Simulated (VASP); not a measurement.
The system is Cd.

```
Cd
1.0
     2.97887    0.00000    0.00000
    -1.48944    2.57978    0.00000
     0.00000    0.00000    5.61765
Cd
2
Direct
  0.33333 0.66667 0.25000
  0.66667 0.33333 0.75000
```

| Property | Result |
| --- | --- |
| Program | VASP 6.6.1 |
| Task | relaxation of cell and atoms |
| Functional | LDA |
| Potentials or basis | VASP PAW LDA potentials, release 64 (Cd) |
| Cutoff | 500 eV |
| k mesh | 10 × 10 × 5 |
| Occupations | fermi-dirac, width 0.05 eV |
| Spin | no spin polarisation |

At the start: pressure -4.0 GPa; volume 21.59 Å³/atom.

Problem. How do energy, volume and symmetry change on relaxing?

Solution. Over 5 steps the energy falls by 19.0 meV/atom and the volume is 20.14 Å³/atom (-6.7 %); space group P6_3/mmc (No. 194, to 0.1 Å) before and after.

Step by step:
```csv
step,energy change (eV),largest force (eV/Å),pressure (GPa),volume (Å³)
1,0.0000,0.0000,-3.98,43.17
2,-0.0335,0.0000,1.11,39.91
3,-0.0356,0.0000,-0.03,40.50
4,-0.0375,0.0000,0.01,40.37
5,-0.0380,0.0000,0.03,40.28
```

Final structure:
```
Cd
1.0
     2.92491    0.00000    0.00000
    -1.46245    2.53304    0.00000
     0.00000    0.00000    5.43693
Cd
2
Direct
  0.33333 0.66667 0.25000
  0.66667 0.33333 0.75000
```

Time and hardware: the LDA cell relaxation behind this (2 atoms in its input) took 57 s of wall time on one MPI rank of Intel Xeon (Emerald Rapids). Command: `mpirun -np 1 vasp_std > vasp.out`. The host was shared with other jobs, which can slow a run.
